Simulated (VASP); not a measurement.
# W in VASP: relaxation of the atoms with PBE

Aim: the relaxation of the atoms of W with PBE.

All numbers are computed with VASP 6.6.1; they aren't measurements. Logs are shortened: lines on timing, memory, paths and dates and some standing lists are left out, and cuts for length are marked.

**1. The cell of the first run**

The cell holds a slab with vacuum, 3 atoms: a = 2.757 Å, b = 2.757 Å, c = 18.502 Å, α = 90.00°, β = 90.00°, γ = 109.47°.

**2. Relaxation of the atoms, PBE**

Input file INCAR:

```
  ALGO = Normal
  DIPOL = 0.5 0.5 0.500
  EDIFF = 1E-7
  EDIFFG = -0.03
  ENCUT = 520
  GGA = PE
  IBRION = 2
  IDIPOL = 3
  ISIF = 2
  ISMEAR = 0
  LASPH = True
  LCHARG = False
  LDIPOL = True
  LREAL = False
  LWAVE = False
  NELM = 80
  NSW = 70
  PREC = Accurate
  SIGMA = 0.1
```

Input file KPOINTS:

```
Automatic mesh
0
Gamma
  11 11 1
  0.5 0.5 0
```

Input file POSCAR:

```
W
1.0
    2.7571643598      0.0000000000      0.0000000000
   -0.9190547866      2.5994794875      0.0000000000
    0.0000000000      0.0000000000     18.5024305457
W
3
Selective dynamics
Direct
    0.5000000000      0.5000000000      0.3783286732  F F F
    0.0000000000      0.0000000000      0.5000000000  T T T
    0.5000000000      0.5000000000      0.6216713268  T T T
```

Potentials or basis: VASP PAW PBE potentials, release 64 (W_sv).

The run is started by

```bash
> cat potpaw_PBE.64/W_sv/POTCAR > POTCAR
> mpirun -np 1 vasp_std > vasp.out
```

OUTCAR:

```text
EDIFF = 1E-7
   EDIFFG = -0.03
   ENCUT = 520
   GGA = PE
   IBRION = 2
   ISIF = 2
   ISMEAR = 0
   LASPH = True
   LREAL = False
   NELM = 80
   NSW = 70
   PREC = Accurate

 ion  position               nearest neighbor table
   1  0.500  0.500  0.378-   2 2.76   2 2.76   2 3.18   2 3.18
   2  0.000  0.000  0.500-   1 2.76   3 2.76   1 2.76   3 2.76   1 3.18   3 3.18   1 3.18   3 3.18

   3  0.500  0.500  0.622-   2 2.76   2 2.76   2 3.18   2 3.18

  LATTYP: Found a base centered orthorhombic cell.
 ALAT       =     3.1836991706
 B/A-ratio  =     1.4142135624
 C/A-ratio  =     5.8116139604

  Lattice vectors:

 A1 = (   2.7571643598,   0.0000000000,   0.0000000000)
 A2 = (  -0.9190547866,   2.5994794875,   0.0000000000)
 A3 = (   0.0000000000,   0.0000000000,  18.5024305457)

Analysis of symmetry for initial positions (statically):
=====================================================================
 Subroutine PRICEL returns:
 Original cell was already a primitive cell.

 Routine SETGRP: Setting up the symmetry group for a
 base centered orthorhombic supercell.

 Subroutine GETGRP returns: Found  8 space group operations
 (whereof  8 operations were pure point group operations)
 out of a pool of  8 trial point group operations.

The static configuration has the point symmetry D_2h.

Analysis of symmetry for dynamics (positions and initial velocities):
=====================================================================
 Subroutine PRICEL returns:
 Original cell was already a primitive cell.

 Routine SETGRP: Setting up the symmetry group for a
 base centered orthorhombic supercell.

 Subroutine GETGRP returns: Found  8 space group operations
 (whereof  8 operations were pure point group operations)
 out of a pool of  8 trial point group operations.

The dynamic configuration has the point symmetry D_2h.

Analysis of constrained symmetry for selective dynamics:
=====================================================================
 Subroutine PRICEL returns:
 Original cell was already a primitive cell.

 Routine SETGRP: Setting up the symmetry group for a
 base centered orthorhombic supercell.

 Subroutine GETGRP returns: Found  4 space group operations
 (whereof  4 operations were pure point group operations)
 out of a pool of  8 trial point group operations.

The constrained configuration has the point symmetry C_2v.

 Subroutine INISYM returns: Found  4 space group operations
 (whereof  4 operations are pure point group operations),
 and found     1 'primitive' translations

----------------------------------------------------------------------------------------

                                     Primitive cell

  volume of cell :     132.6105

  direct lattice vectors                    reciprocal lattice vectors
     2.757164360  0.000000000  0.000000000     0.362691472  0.128230800  0.000000000
    -0.919054787  2.599479488  0.000000000     0.000000000  0.384692399  0.000000000
     0.000000000  0.000000000 18.502430546     0.000000000  0.000000000  0.054046953

  length of vectors
     2.757164360  2.757164360 18.502430546     0.384692399  0.384692399  0.054046953

  position of ions in fractional coordinates (direct lattice)
     0.500000000  0.500000000  0.378328673
     0.000000000  0.000000000  0.500000000
     0.500000000  0.500000000  0.621671327

  ion indices of the primitive-cell ions
   primitive index   ion index
                 1           1
                 2           2
                 3           3

----------------------------------------------------------------------------------------

 KPOINTS: Automatic mesh

Automatic generation of k-mesh.
 Grid dimensions read from file:
 generate k-points for:   11   11    1

 Generating k-lattice:

  Cartesian coordinates                     Fractional coordinates (reciprocal lattice)
     0.032971952  0.011657345  0.000000000     0.090909091  0.000000000  0.000000000
     0.000000000  0.034972036  0.000000000     0.000000000  0.090909091  0.000000000
     0.000000000  0.000000000  0.054046953     0.000000000  0.000000000  1.000000000

  Length of vectors
     0.034972036  0.034972036  0.054046953

  Shift w.r.t. Gamma in fractional coordinates (k-lattice)
     0.500000000  0.500000000  0.000000000

 Subroutine IBZKPT returns following result:
 ===========================================

 Found     36 irreducible k-points:

 Following reciprocal coordinates:
            Coordinates               Weight
  0.045455  0.045455  0.000000      2.000000
  0.136364  0.045455  0.000000      4.000000
  0.227273  0.045455  0.000000      4.000000
  0.318182  0.045455  0.000000      4.000000
  0.409091  0.045455  0.000000      4.000000
  0.500000  0.045455  0.000000      4.000000
[... 16 lines left out ...]
  0.409091  0.227273  0.000000      4.000000
  0.500000  0.227273  0.000000      4.000000
 [... further k-points ...]
   k-points           NKPTS =     36   k-points in BZ     NKDIM =     36   number of bands    NBANDS=     25
   number of dos      NEDOS =    301   number of ions     NIONS =      3
   total plane-waves  NPLWV =  80640
   dimension x,y,z NGX =    24 NGY =   24 NGZ =  140
   dimension x,y,z NGXF=    48 NGYF=   48 NGZF=  280
   ions per type =               3
   NGX,Y,Z   is equivalent  to a cutoff of  14.47, 14.47, 12.58 a.u.
   NGXF,Y,Z  is equivalent  to a cutoff of  28.94, 28.94, 25.16 a.u.
 SYSTEM =  unknown system
   PREC   = accura    normal or accurate (medium, high low for compatibility)
   ISTART =      0    job   : 0-new  1-cont  2-samecut
   ICHARG =      2    charge: 1-file 2-atom 10-const
   ISPIN  =      1    spin polarized calculation?
   LNONCOLLINEAR =      F non collinear calculations
   LSORBIT =      F    spin-orbit coupling
   LASPH  =      T    aspherical Exc in radial PAW
   ENCUT  =  520.0 eV  38.22 Ry    6.18 a.u.   5.13  5.13 34.40*2*pi/ulx,y,z
   NELM   =     80;   NELMIN=  2; NELMDL= -5     # of ELM steps
   EDIFF  = 0.1E-06   stopping-criterion for ELM
   LREAL  =      F    real-space projection
   EDIFFG = -.3E-01   stopping-criterion for IOM
   NSW    =     70    number of steps for IOM
   IBRION =      2    ionic relax: 0-MD 1-quasi-New 2-CG
   NFREE  =      1    steps in history (QN), initial steepest desc. (CG)
   ISIF   =      2    stress and relaxation
   ISYM   =      2    0-nonsym 1-usesym 2-fastsym
   POTIM  = 0.5000    time-step for ionic-motion
   TEBEG  =    0.0;   TEEND  =   0.0 temperature during run
   PSTRESS=    0.0 pullay stress
   NELECT =      42.0000    total number of electrons
   NUPDOWN=      -1.0000    fix difference up-down
   EMIN   =  10.00;   EMAX   =-10.00  energy-range for DOS
   EFERMI =   0.00;   METHOD = LEGACY
   ISMEAR =     0;   SIGMA  =   0.10  broadening in eV -4-tet -1-fermi 0-gaus
   EFERMI_NEDOS =   21; number of points for ismear=-14 and -15
   IALGO  =     38    algorithm
   IMIX   =      4    mixing-type and parameters
     AMIX     =   0.40;   BMIX     =  1.00
     AMIX_MAG =   1.60;   BMIX_MAG =  1.00
  volume/ion in A,a.u.               =      44.20       298.30
  Fermi-wavevector in a.u.,A,eV,Ry     =   1.115917  2.108778 16.942944  1.245271
  Thomas-Fermi vector in A             =   2.252526
   LORBIT       =      0    0 simple, 1 ext, 2 COOP (PROOUT), +10 PAW based schemes
   GGA     = PE    functional components
   LHFCALC =     F    Hartree Fock is set to
   AEXX    =    0.0000 exact exchange contribution
   IVDW    =     0    specifies the selected vdW correction
   LEPSILON=     F    determine dielectric tensor
   LRPA    =     F    only Hartree local field effects (RPA)
 conjugate gradient relaxation of ions
 non-spin polarized calculation
 Gauss-broadening in eV      SIGMA  =   0.10
  energy-cutoff  :      520.00
  volume of cell :      132.61
 maximum number of plane-waves:      3602
 NGX is ok and might be reduce to    24

--------------------------------------- Ionic step        1  -------------------------------------------

 number of electron      41.9999996 magnetization

 Free energy of the ion-electron system (eV)
  ---------------------------------------------------
  ext. energy  EPLUGINS =         0.00000000
  ---------------------------------------------------
  free energy    TOTEN  =       -35.84110954 eV

  energy without entropy =      -35.83064483  energy(sigma->0) =      -35.83587719

------------------------ aborting loop because EDIFF is reached ----------------------------------------

  FORCE on cell =-STRESS in cart. coord.  units (eV):
  Direction    XX          YY          ZZ          XY          YZ          ZX
  --------------------------------------------------------------------------------------
  -------------------------------------------------------------------------------------
  Total       -4.7306450     -5.1770581     -2.8913784     -0.6313235      0.0000000      0.0000000
  in kB      -57.1548522    -62.5483401    -34.9331447     -7.6275437      0.0000000      0.0000000
  external PRESSURE =     -51.5454457 kB  Pullay stress =       0.0000000 kB

 VOLUME and BASIS-vectors are now :
 -----------------------------------------------------------------------------
  energy-cutoff  :      520.00
  volume of cell :      132.61
      direct lattice vectors                 reciprocal lattice vectors
     2.757164360  0.000000000  0.000000000     0.362691472  0.128230800  0.000000000
    -0.919054787  2.599479488  0.000000000     0.000000000  0.384692399  0.000000000
     0.000000000  0.000000000 18.502430546     0.000000000  0.000000000  0.054046953
[... 112 lines left out ...]
 POSITION                                       TOTAL-FORCE (eV/Angst)
 -----------------------------------------------------------------------------------
      0.91905      1.29974      7.00000        -0.000000      0.000000      0.344812
      0.00000      0.00000      9.22479         0.000000      0.000000     -0.332482
      0.91905      1.29974     11.40592         0.000000      0.000000     -0.012331
 -----------------------------------------------------------------------------------
    total drift:                                0.000000      0.000000     -0.000287

  FREE ENERGIE OF THE ION-ELECTRON SYSTEM (eV)
  ---------------------------------------------------
  free  energy   TOTEN  =       -35.8776828568 eV

  energy  without entropy=      -35.8671482536  energy(sigma->0) =      -35.87241556

 dipolmoment           0.000000      0.000000      0.005492 electrons x Angstroem

--------------------------------------- Ionic step        5  -------------------------------------------

 number of electron      41.9999996 magnetization

 dipolmoment           0.000000      0.000000     -0.000002 electrons x Angstroem

 Free energy of the ion-electron system (eV)
  ---------------------------------------------------
  ext. energy  EPLUGINS =         0.00000000
  ---------------------------------------------------
  free energy    TOTEN  =       -35.88458497 eV

  energy without entropy =      -35.87384726  energy(sigma->0) =      -35.87921611

 E-fermi :   1.0235     XC(G=0):  -6.0356

 val. band max:        0.9998211388   @ k =   0.4091   0.3182   0.0000
 cond. band min:       1.0278949132   @ k =   0.5000   0.5000   0.0000
 fundamental gap:      0.0280737745
 Fermi energy:         1.0235420943

 k-point     1 :       0.0455    0.0455    0.0000
  band No.  band energies     occupation
      1     -73.0836      2.00000
      2     -72.9101      2.00000
      3     -72.8934      2.00000
      4     -37.7592      2.00000
      5     -37.3164      2.00000
      6     -37.0279      2.00000
[... 17 lines left out ...]
     24       2.9797      0.00000
     25       3.2074      0.00000
[... 621 lines left out ...]
      3     -72.8275      2.00000
      4     -37.8041      2.00000
      5     -37.5796      2.00000
      6     -37.4664      2.00000
[... 17 lines left out ...]
     24       3.0431      0.00000
     25       3.1725      0.00000

 [... further k-points ...]

------------------------ aborting loop because EDIFF is reached ----------------------------------------

 vacuum level on the upper side and lower side of the slab       (xc-potential included)        -0.067        -0.091

  FORCE on cell =-STRESS in cart. coord.  units (eV):
  Direction    XX          YY          ZZ          XY          YZ          ZX
  --------------------------------------------------------------------------------------
  -------------------------------------------------------------------------------------
  Total       -3.4641408     -3.9495050     -0.0963316     -0.6864085      0.0000000      0.0000000
  in kB      -41.8531633    -47.7172507     -1.1638619     -8.2930719      0.0000000      0.0000000
  external PRESSURE =     -30.2447586 kB  Pullay stress =       0.0000000 kB

 VOLUME and BASIS-vectors are now :
 -----------------------------------------------------------------------------
  energy-cutoff  :      520.00
  volume of cell :      132.61
      direct lattice vectors                 reciprocal lattice vectors
     2.757164360  0.000000000  0.000000000     0.362691472  0.128230800  0.000000000
    -0.919054787  2.599479488  0.000000000     0.000000000  0.384692399  0.000000000
     0.000000000  0.000000000 18.502430546     0.000000000  0.000000000  0.054046953

 POSITION                                       TOTAL-FORCE (eV/Angst)
 -----------------------------------------------------------------------------------
      0.91905      1.29974      7.00000         0.000000      0.000000      0.014173
      0.00000      0.00000      9.18665        -0.000000      0.000000     -0.000459
      0.91905      1.29974     11.37325        -0.000000      0.000000     -0.013714
 -----------------------------------------------------------------------------------
    total drift:                               -0.000000     -0.000000      0.000007

  FREE ENERGIE OF THE ION-ELECTRON SYSTEM (eV)
  ---------------------------------------------------
  free  energy   TOTEN  =       -35.8845849702 eV

  energy  without entropy=      -35.8738472583  energy(sigma->0) =      -35.87921611

 reached required accuracy - stopping structural energy minimisation

 vacuum level on the upper side and lower side of the slab         5.829         5.818
```

Run time: 13 min. Hardware: 1 thread of Intel Xeon Platinum 8488C (Sapphire Rapids), shared host; peak memory 0.33 GiB.

What came out:

- Free energy: -35.8846 eV
- Energy gained by relaxing: 14.5 meV/atom
- Ionic steps: 5
- Band gap on the k mesh: zero (bands 21 and 22 overlap by 1.73 eV)

Step by step:
```tsv
step	energy change (eV)	largest force on free atoms (eV/Å)	pressure (GPa)
1	0.0000	0.6343	-5.15
2	-0.0158	0.3929	-4.67
3	-0.0247	0.5433	-3.93
4	-0.0366	0.3325	-3.58
5	-0.0435	0.0137	-3.02
```

Final structure:
```
W
1.0
     2.75716    0.00000    0.00000
    -0.91905    2.59948    0.00000
     0.00000    0.00000   18.50243
W
3
Direct
  0.50000 0.50000 0.37833
  0.00000 0.00000 0.49651
  0.50000 0.50000 0.61469
```

Levels at points of the mesh, in eV from the Fermi level:
| k point | band 18 | band 19 | band 20 | band 21 | band 22 | band 23 | band 24 | band 25 |
| --- | --- | --- | --- | --- | --- | --- | --- | --- |
| (0.50, 0.50, 0.00) | -2.72 | 0.00 | 0.42 | 0.76 | 1.61 | 2.31 | 3.23 | 3.54 |

Caveat: spin-orbit coupling is left out, which moves the levels of the heavy elements.

The gap in the log of VASP goes by the Fermi energy; the results here count the filled bands.